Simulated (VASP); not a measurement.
Wanted: the native input for a VASP 6.6.1 run.

| Quantity | Value |
| --- | --- |
| Task | single point |
| Functional | LDA |
| Potentials or basis | VASP PAW LDA potentials, release 64 (La, As) |
| Cutoff | 520 eV |
| k mesh | 6 × 6 × 6 |
| Occupations | fermi-dirac, width 0.1 eV |
| Spin | no spin polarisation |
| Dipole correction | no |
| Further INCAR settings | ALGO = Normal; EDIFF = 1e-06; NBANDS = 15 |

The structure of LaAs lies in POSCAR:

```
LaAs
1.0
    0.0609300000      3.0083500000      3.0295100000
    3.0377100000     -0.0333200000      3.1237600000
    3.0708700000      3.1357700000     -0.0664800000
La As
1 1
Direct
    0.4880000000      0.5057300000      0.5221300000
    0.0248037060      0.9858043351      0.9809116979
```

The input as run:

INCAR

```
SYSTEM = LaAs
  PREC = Accurate
  ENCUT = 520
  EDIFF = 1E-6
  ISMEAR = -1
  SIGMA = 0.1
  LREAL = .FALSE.
  LASPH = .TRUE.
  NELM = 80
  ALGO = Normal
  ISIF = 2
  LWAVE = .FALSE.
  LCHARG = .TRUE.
  LELF = .TRUE.
  LVHAR = .TRUE.
  NBANDS = 15
```

KPOINTS

```
regular mesh
0
G
  6 6 6
  0 0 0
```

Potentials or basis: VASP PAW LDA potentials, release 64 (La, As).

Run with:

```console
$ cat potpaw_LDA.64/La/POTCAR potpaw_LDA.64/As/POTCAR > POTCAR
$ mpirun -np 1 vasp_std > vasp.out
```

Results of the run:

```
Pressure               : -1.9 GPa
Largest force          : 0.812 eV/Å
Band gap on the k mesh : zero (bands 8 and 9 overlap by 0.10 eV)
```

Caveat: the stress differs along the axes, from -4 to 2 GPa; semilocal functionals underestimate gaps, and a narrow one can read as zero; spin-orbit coupling is left out, which moves the levels of the heavy elements.

Run time: 63 s on 1 thread of Intel Xeon 8259CL, with other jobs on the host, peak memory 0.26 GiB.
